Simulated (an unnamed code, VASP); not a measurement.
**Two plane-wave programs on CaF2**

File INCAR:

```
ALGO     = Normal         # electronic algorithm
EDIFF    = 1E-6           # SCF threshold, eV
ENCUT    = 600            # plane-wave cutoff, eV
GGA      = PE             # functional
GGA_COMPAT= F            
ISIF     = 2              # what is computed and relaxed
ISMEAR   = 0              # smearing method
LASPH    = T              # aspherical terms in the spheres
LCHARG   = F              # write CHGCAR
LREAL    = F              # projectors in reciprocal space
LWAVE    = F              # write WAVECAR
NBANDS   = 19             # bands
NELM     = 120            # most SCF steps
PREC     = Accurate       # precision mode
SIGMA    = 0.1            # smearing width, eV
```

KPOINTS

```
k-points
0
Gamma
  6 6 6
```

File POSCAR:

```
CaF2
1.0
    1.9808535400      1.1436463200      2.9910207600
   -1.9808535400      1.1436463200      2.9910207600
    0.0000000000     -2.2872926500      2.9910207600
Ca F
1 2
Direct
    0.0000000000      0.0000000000      0.0000000000
    0.2330875100      0.2330875100      0.2330875100
    0.7669124900      0.7669124900      0.7669124900
```

Input for the unnamed code:

```yaml
crystal:
  lattice:
    - [1.98085354, 1.14364632, 2.99102076]
    - [-1.98085354, 1.14364632, 2.99102076]
    - [0.0, -2.28729265, 2.99102076]
  atoms:
    - { symbol: Ca, position: [0.0, 0.0, 0.0] }
    - { symbol: F, position: [0.23308751, 0.23308751, 0.23308751] }
    - { symbol: F, position: [0.76691249, 0.76691249, 0.76691249] }
basis:
  ecutwfc: 420
kpoints:
  mp_grid: { grid: [6, 6, 6] }
hamiltonian:
  xc: pbe
scf:
  occupations: { method: gaussian, width: 0.1 }
  lower_state_search: "off"
output:
  forces: true
  stress: true
  eigenvalues: true
```

Alike in both runs: task single point; functional PBE; k mesh 6 × 6 × 6; occupations gaussian, width 0.1 eV; no spin polarisation.

|  | VASP | unnamed code |
| --- | --- | --- |
| version | VASP 6.6.1 | unnamed code |
| potentials or method | VASP PAW PBE potentials, release 64 (Ca_sv, F), cutoff 600 eV | scalar-relativistic, plane waves, PAW |
| valence electrons in the cell | 24 | 24 |

VASP gave:

* gap on the k mesh at the Fermi level (eV): 7.14
* least direct gap on the mesh (eV): 7.34
* pressure (GPa): 8.5
* traceless stress, the component that is largest in VASP (GPa): 14.96
* rms of the force components (eV/Å): 0.971

**Question.** Which values does the unnamed code return?

**Answer.** gap on the k mesh at the Fermi level (eV): 7.16; least direct gap on the mesh (eV): 7.36; pressure (GPa): 8.1; traceless stress, the component that is largest in VASP (GPa): 14.11; rms of the force components (eV/Å): 0.936.

Atom by atom the forces differ by 0.035 eV/Å (rms over components).

Time and hardware:

- unnamed code: 1.4 s of wall time on 1 thread of an Intel Xeon Platinum 8259CL (Skylake/Cascade Lake), started by `dft run input.yaml --threads 1 --pin off --max-ram 2048MiB --backend cpu --events-out ev --progress --plain --runs-dir out`.

Each time is that of a single run on a host shared with other jobs, which can slow it. A time includes anything else that the run computed. The unnamed code was a development build. These times show the scale of the cost.
